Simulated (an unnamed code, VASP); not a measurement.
## CdCoC4N4 in VASP and in the unnamed code

```
CELL_PARAMETERS angstrom
5.97962 0.00000 0.00000
0.00000 5.97962 0.00000
0.00000 0.00000 5.97962
ATOMIC_POSITIONS crystal
Cd 0.00000 0.00000 0.00000
Co 0.50000 0.50000 0.50000
C 0.19320 0.19320 0.19320
C 0.19320 0.80680 0.80680
C 0.80680 0.19320 0.80680
C 0.80680 0.80680 0.19320
N 0.30617 0.30617 0.30617
N 0.30617 0.69383 0.69383
N 0.69383 0.30617 0.69383
N 0.69383 0.69383 0.30617
```

Alike in both runs: task single point; functional PBE; k mesh 4 × 4 × 4; occupations gaussian, width 0.1 eV; collinear spin.

|  | VASP | unnamed code |
| --- | --- | --- |
| version | VASP 6.6.1 | unnamed code |
| potentials or method | VASP PAW PBE potentials, release 64 (Cd, Co, C, N) | scalar-relativistic, plane waves, PAW |
| plane-wave cutoff (eV) | 520 | 420 |
| valence electrons in the cell | 57 | 73 |

VASP gave:

- gap on the k mesh at the Fermi level (eV): 1.43
- least direct gap on the mesh (eV): 1.49
- pressure (GPa): 4.1
- rms of the force components (eV/Å): 1.138
- net moment per atom (μB): 0.30
- size of the moment on the site where the two differ most (μB): 2.56

Q: Estimate the unnamed code's values.

A: gap on the k mesh at the Fermi level (eV): 1.44; least direct gap on the mesh (eV): 1.49; pressure (GPa): 3.5; rms of the force components (eV/Å): 1.207; net moment per atom (μB): 0.30; size of the moment on the site where the two differ most (μB): 2.40.

Site moments also hang on the region over which each program counts them. Atom by atom the forces differ by 0.160 eV/Å (rms over components). With one functional, cell and mesh, what is left measures potentials, basis and numerics. VASP's potentials hold 57 valence electrons a cell and the unnamed code's 73, so a difference there can come from the potentials and not from the codes.

Noted on VASP's run: the standard files for N, O and F lose accuracy on very short bonds.

How long it took:

- unnamed code: 12 s of wall time on 1 thread of an Intel Xeon 6975P-C (Granite Rapids), started by `dft run input.yaml --threads 1 --pin off --max-ram 2560MiB --backend cpu --events-out ev --progress --plain --runs-dir out`.

Each run was timed once on a host shared with other jobs, which can slow it. A time includes anything else that the run computed. The unnamed code was a development build. These times show the scale of the cost.
